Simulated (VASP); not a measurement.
# BAsH2 in VASP: notebook, part 2 of 2

VASP 6.6.1. Earlier steps stand in the parts before.

## 3. Single point, PBE+D3(BJ)

This run uses another cell than the first one.

Contents of INCAR:

```
SYSTEM = BAsH2
ALGO = Normal
DIPOL = 0.5 0.5 0.497
EDIFF = 1E-6
ENCUT = 420
GGA = PE
GGA_COMPAT = .FALSE.
IDIPOL = 3
ISIF = 2
ISMEAR = 0
IVDW = 12
LASPH = .TRUE.
LCHARG = .FALSE.
LDIPOL = .TRUE.
LREAL = .FALSE.
LWAVE = .FALSE.
NBANDS = 13
NELM = 120
NELMDL = -8
PREC = Accurate
SIGMA = 0.1
```

Contents of KPOINTS:

```
k-points
0
G
  9 9 1
  0 0 0
```

Contents of POSCAR:

```
BAsH2
1.0
    3.3990356224      0.0000000000      0.0000000000
   -1.6995178112      2.9436511974      0.0000000000
    0.0000000000      0.0000000000     32.0000000000
B As H
1 1 2
Direct
    0.3333333333      0.6666666667      0.5090815288
    0.6666666667      0.3333333333      0.4904370330
    0.3333333333      0.6666666667      0.5467709120
    0.6666666667      0.3333333333      0.4427730262
```

Potentials or basis: VASP PAW PBE potentials, release 64 (B, As, H).

Started as:

```sh
> cat potpaw_PBE.64/B/POTCAR potpaw_PBE.64/As/POTCAR potpaw_PBE.64/H/POTCAR > POTCAR
> mpirun -np 1 vasp_std > vasp.out
```

OUTCAR:

```text
SYSTEM = BAsH2
   EDIFF = 1E-6
   ENCUT = 420
   GGA = PE
   ISIF = 2
   ISMEAR = 0
   IVDW = 12
   LASPH = .TRUE.
   LREAL = .FALSE.
   NELM = 120
   NELMDL = -8
   PREC = Accurate
 IVDW          = 12

 ion  position               nearest neighbor table
   1  0.333  0.667  0.509-   3 1.21   2 2.05   2 2.05   2 2.05
   2  0.667  0.333  0.490-   4 1.53   1 2.05   1 2.05   1 2.05
   3  0.333  0.667  0.547-   1 1.21
   4  0.667  0.333  0.443-   2 1.53

  LATTYP: Found a hexagonal cell.
 ALAT       =     3.3990356224
 C/A-ratio  =     9.4144350207

  Lattice vectors:

 A1 = (   3.3990356224,   0.0000000000,   0.0000000000)
 A2 = (  -1.6995178112,   2.9436511974,   0.0000000000)
 A3 = (   0.0000000000,   0.0000000000,  32.0000000000)

Analysis of symmetry for initial positions (statically):
=====================================================================
 Subroutine PRICEL returns:
 Original cell was already a primitive cell.

 Routine SETGRP: Setting up the symmetry group for a
 hexagonal supercell.

 Subroutine GETGRP returns: Found  6 space group operations
 (whereof  6 operations were pure point group operations)
 out of a pool of 24 trial point group operations.

The static configuration has the point symmetry C_3v.

Analysis of symmetry for dynamics (positions and initial velocities):
=====================================================================
 Subroutine PRICEL returns:
 Original cell was already a primitive cell.

 Routine SETGRP: Setting up the symmetry group for a
 hexagonal supercell.

 Subroutine GETGRP returns: Found  6 space group operations
 (whereof  6 operations were pure point group operations)
 out of a pool of 24 trial point group operations.

The dynamic configuration has the point symmetry C_3v.

 Subroutine INISYM returns: Found  6 space group operations
 (whereof  6 operations are pure point group operations),
 and found     1 'primitive' translations

----------------------------------------------------------------------------------------

                                     Primitive cell

  volume of cell :     320.1784

  direct lattice vectors                    reciprocal lattice vectors
     3.399035622  0.000000000  0.000000000     0.294201094  0.169857081  0.000000000
    -1.699517811  2.943651197  0.000000000     0.000000000  0.339714162  0.000000000
     0.000000000  0.000000000 32.000000000     0.000000000  0.000000000  0.031250000

  length of vectors
     3.399035622  3.399035622 32.000000000     0.339714162  0.339714162  0.031250000

  position of ions in fractional coordinates (direct lattice)
     0.333333333  0.666666667  0.509081529
     0.666666667  0.333333333  0.490437033
     0.333333333  0.666666667  0.546770912
     0.666666667  0.333333333  0.442773026

  ion indices of the primitive-cell ions
   primitive index   ion index
                 1           1
                 2           2
                 3           3
                 4           4

----------------------------------------------------------------------------------------

 KPOINTS: k-points

Automatic generation of k-mesh.
 Grid dimensions read from file:
 generate k-points for:    9    9    1
[... 43 lines left out ...]
   ISTART =      0    job   : 0-new  1-cont  2-samecut
   ICHARG =      2    charge: 1-file 2-atom 10-const
   ISPIN  =      1    spin polarized calculation?
   LNONCOLLINEAR =      F non collinear calculations
   LSORBIT =      F    spin-orbit coupling
   LASPH  =      T    aspherical Exc in radial PAW
   ENCUT  =  420.0 eV  30.87 Ry    5.56 a.u.   5.68  5.68 53.47*2*pi/ulx,y,z
   NELM   =    120;   NELMIN=  2; NELMDL= -8     # of ELM steps
   EDIFF  = 0.1E-05   stopping-criterion for ELM
   LREAL  =      F    real-space projection
   EDIFFG = 0.1E-04   stopping-criterion for IOM
   NSW    =      0    number of steps for IOM
   IBRION =     -1    ionic relax: 0-MD 1-quasi-New 2-CG
   NFREE  =      0    steps in history (QN), initial steepest desc. (CG)
   ISIF   =      2    stress and relaxation
   ISYM   =      2    0-nonsym 1-usesym 2-fastsym
   POTIM  = 0.5000    time-step for ionic-motion
   TEBEG  =    0.0;   TEEND  =   0.0 temperature during run
   PSTRESS=    0.0 pullay stress
   NELECT =      10.0000    total number of electrons
   NUPDOWN=      -1.0000    fix difference up-down
   EMIN   =  10.00;   EMAX   =-10.00  energy-range for DOS
   EFERMI =   0.00;   METHOD = LEGACY
   ISMEAR =     0;   SIGMA  =   0.10  broadening in eV -4-tet -1-fermi 0-gaus
   EFERMI_NEDOS =   21; number of points for ismear=-14 and -15
   IALGO  =     38    algorithm
   IMIX   =      4    mixing-type and parameters
     AMIX     =   0.40;   BMIX     =  1.00
     AMIX_MAG =   1.60;   BMIX_MAG =  1.00
  volume/ion in A,a.u.               =      80.04       540.17
  Fermi-wavevector in a.u.,A,eV,Ry     =   0.515558  0.974263  3.616428  0.265800
  Thomas-Fermi vector in A             =   1.531062
   LORBIT       =      0    0 simple, 1 ext, 2 COOP (PROOUT), +10 PAW based schemes
   GGA     = PE    functional components
   LHFCALC =     F    Hartree Fock is set to
   AEXX    =    0.0000 exact exchange contribution
   IVDW    =    12    specifies the selected vdW correction
   LEPSILON=     F    determine dielectric tensor
   LRPA    =     F    only Hartree local field effects (RPA)
 non-spin polarized calculation
 Gauss-broadening in eV      SIGMA  =   0.10
  energy-cutoff  :      420.00
  volume of cell :      320.18
 maximum number of plane-waves:      6290
 NGX is ok and might be reduce to    24
   NGX = 11   NGY = 11   NGZ =107

 number of electron      10.0000000 magnetization

 dipolmoment           0.000000      0.000000     -0.000001 electrons x Angstroem

 number of electron       9.9999998 magnetization

 dipolmoment           0.000000      0.000000      0.051928 electrons x Angstroem

 Free energy of the ion-electron system (eV)
  ---------------------------------------------------
  ext. energy  EPLUGINS =         0.00000000
  ---------------------------------------------------
  free energy    TOTEN  =       -18.25212782 eV

  energy without entropy =      -18.25212782  energy(sigma->0) =      -18.25212782

 E-fermi :  -3.5887     XC(G=0):  -1.6043

 val. band max:       -4.0334251097   @ k =   0.0000   0.0000   0.0000
 cond. band min:      -0.6326341067   @ k =   0.3333  -0.0000   0.0000
 fundamental gap:      3.4007910030
 Fermi energy:        -3.5887351449

 k-point     1 :       0.0000    0.0000    0.0000
  band No.  band energies     occupation
      1     -17.2975      2.00000
      2     -10.8589      2.00000
      3      -6.5388      2.00000
      4      -4.0334      2.00000
      5      -4.0334      2.00000
      6      -0.3987      0.00000
      7      -0.1682      0.00000
      8       0.5962      0.00000
      9       0.8844      0.00000
     10       1.1847      0.00000
     11       1.3281      0.00000
     12       1.3281      0.00000
     13       1.6372      0.00000
[... 162 lines left out ...]
  band No.  band energies     occupation
      1     -14.6559      2.00000
      2     -11.4186      2.00000
      3      -8.6463      2.00000
      4      -7.9733      2.00000
      5      -6.9512      2.00000
      6       0.9595      0.00000
      7       1.1446      0.00000
      8       2.7391      0.00000
      9       4.6152      0.00000
     10       4.7596      0.00000
     11       5.3918      0.00000
     12       5.6065      0.00000
     13       5.8700      0.00000

------------------------ aborting loop because EDIFF is reached ----------------------------------------

 vacuum level on the upper side and lower side of the slab       (xc-potential included)         0.453        -0.468

 Edisp (eV)   -0.37376

 E8    (eV) :    -0.1428

  FORCE on cell =-STRESS in cart. coord.  units (eV):
  Direction    XX          YY          ZZ          XY          YZ          ZX
  --------------------------------------------------------------------------------------
  -------------------------------------------------------------------------------------
  Total       0.03141     0.03141     0.07610     0.00000     0.00000    -0.00000
  in kB       0.15715     0.15715     0.38082     0.00000     0.00000    -0.00000
  external pressure =        0.23 kB  Pullay stress =        0.00 kB

 VOLUME and BASIS-vectors are now :
 -----------------------------------------------------------------------------
  energy-cutoff  :      420.00
  volume of cell :      320.18
      direct lattice vectors                 reciprocal lattice vectors
     3.399035622  0.000000000  0.000000000     0.294201094  0.169857081  0.000000000
    -1.699517811  2.943651197  0.000000000     0.000000000  0.339714162  0.000000000
     0.000000000  0.000000000 32.000000000     0.000000000  0.000000000  0.031250000

 POSITION                                       TOTAL-FORCE (eV/Angst)
 -----------------------------------------------------------------------------------
     -0.00000      1.96243     16.29061        -0.000000      0.000000      0.011590
      1.69952      0.98122     15.69399         0.000000     -0.000000      0.058332
     -0.00000      1.96243     17.49667         0.000000      0.000000      0.016623
      1.69952      0.98122     14.16874        -0.000000      0.000000     -0.086545
 -----------------------------------------------------------------------------------
    total drift:                               -0.000000     -0.000000     -0.000308

  FREE ENERGIE OF THE ION-ELECTRON SYSTEM (eV)
  ---------------------------------------------------
  free  energy   TOTEN  =       -18.6258902440 eV

  energy  without entropy=      -18.6258902440  energy(sigma->0) =      -18.62589024

 vacuum level on the upper side and lower side of the slab         1.422         0.483
```

stdout:

```text
POSCAR found type information on POSCAR B AsH
 POSCAR found :  3 types and       4 ions
 scaLAPACK will be used
 LDA part: xc-table for (Slater+PW92), standard interpolation
 POSCAR, INCAR and KPOINTS ok, starting setup
 FFT: planning ... GRIDC
 FFT: planning ... GRID_SOFT
 FFT: planning ... GRID
 WAVECAR not read
 entering main loop
```

Run time: 96 s. Hardware: 1 thread of Intel Xeon (Emerald Rapids), shared host; peak memory 0.36 GiB.

Results:

| Property | Result |
| --- | --- |
| Free energy | -18.6259 eV |
| Largest force | 0.087 eV/Å |
| Band gap on the k mesh | 3.40 eV (least direct gap 3.63 eV) |
| Dispersion energy per atom | -0.093 eV |

Forces in eV/Å, atoms in the order of the input:
```
B    0.000  0.000  0.012
As   0.000  0.000  0.058
H    0.000  0.000  0.017
H    0.000  0.000 -0.087
```
